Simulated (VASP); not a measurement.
TmI4:

```xyz
10
Lattice="3.7334 -7.9470 0.0000 3.7334 7.9470 0.0000 0.0000 0.0000 6.9082" Properties=species:S:1:pos:R:3 pbc="T T T"
Tm    3.7334    0.0000    0.0000
Tm    0.0000    0.0000    3.4541
I     5.9204   -1.7814    1.0796
I     1.5464    1.7814    1.0796
I     2.1870    1.7814    4.5338
I     5.2798   -1.7814    4.5338
I     2.1870   -1.7814    2.3745
I     5.2798    1.7814    2.3745
I     1.5464   -1.7814    5.8286
I     5.9204    1.7814    5.8286
```

The cell was generated, and may not be a known phase.

```yaml
Program: VASP 6.6.1
Task: relaxation of cell and atoms
Functional: PBE
Potentials_or_basis: VASP PAW PBE potentials, release 64 (Tm_3, I), 4f in core
Cutoff: 500 eV
k_mesh: 6 × 6 × 6
Occupations: gaussian, width 0.1 eV
Spin: no spin polarisation
```

At the start: pressure 0.4 GPa; volume 40.99 Å³/atom.

**Question.** Where does the relaxation end?

**Answer.** Over 23 steps the energy falls by 4.6 meV/atom and the volume is 44.54 Å³/atom (+8.6 %); space group Ccce (No. 68, to 0.1 Å) before and after.

Step by step:
| step | energy change (eV) | largest force (eV/Å) | pressure (GPa) | volume (Å³) |
| --- | --- | --- | --- | --- |
| 1 | 0.0000 | 0.0307 | 0.40 | 409.92 |
| 2 | -0.0150 | 0.0541 | -0.01 | 416.07 |
| 3 | -0.0156 | 0.0700 | -0.11 | 417.62 |
| 4 | -0.0202 | 0.0552 | -0.01 | 417.31 |
| 5 | -0.0212 | 0.0441 | 0.06 | 417.08 |
| 6 | -0.0234 | 0.0449 | 0.05 | 418.14 |
| 7 | -0.0288 | 0.0485 | 0.03 | 421.30 |
| 8 | -0.0353 | 0.0564 | 0.00 | 427.63 |
| 9 | -0.0352 | 0.0748 | -0.03 | 440.25 |
| 10 | -0.0374 | 0.0620 | -0.02 | 433.22 |
| 11 | -0.0396 | 0.0489 | 0.00 | 434.40 |
| 12 | -0.0426 | 0.0250 | 0.03 | 436.95 |
| 13 | -0.0413 | 0.0563 | 0.10 | 442.09 |
| 14 | -0.0433 | 0.0243 | 0.05 | 438.80 |
| 15 | -0.0437 | 0.0212 | 0.00 | 440.20 |
| 16 | -0.0437 | 0.0205 | -0.04 | 441.31 |
| 17 | -0.0442 | 0.0181 | -0.04 | 441.90 |
| 18 | -0.0450 | 0.0137 | -0.04 | 443.68 |
| 19 | -0.0449 | 0.0224 | -0.03 | 447.24 |
| 20 | -0.0453 | 0.0151 | -0.04 | 445.31 |
| 21 | -0.0453 | 0.0131 | 0.06 | 444.59 |
| 22 | -0.0455 | 0.0072 | 0.02 | 444.90 |
| 23 | -0.0455 | 0.0052 | 0.00 | 445.37 |

Final structure:
```
Tm I
1.0
     3.71841   -8.53185    0.00000
     3.71841    8.53185    0.00000
     0.00000    0.00000    7.01927
Tm I
2 8
Direct
  0.50000 0.50000 0.00000
  0.00000 0.00000 0.50000
  0.89422 0.68311 0.15561
  0.10578 0.31689 0.15561
  0.18311 0.39422 0.65561
  0.81689 0.60578 0.65561
  0.39422 0.18311 0.34439
  0.60578 0.81689 0.34439
  0.31689 0.10578 0.84439
  0.68311 0.89422 0.84439
```

Caveat: the run has no spin polarisation.

Time and hardware: the PBE cell relaxation behind this (10 atoms in its input) took 76 min on 4 MPI ranks of Intel Xeon Platinum 8259CL (Skylake/Cascade Lake). Command: `mpirun -np 4 vasp_std > vasp.out`. The host was shared with other jobs, which can slow a run.
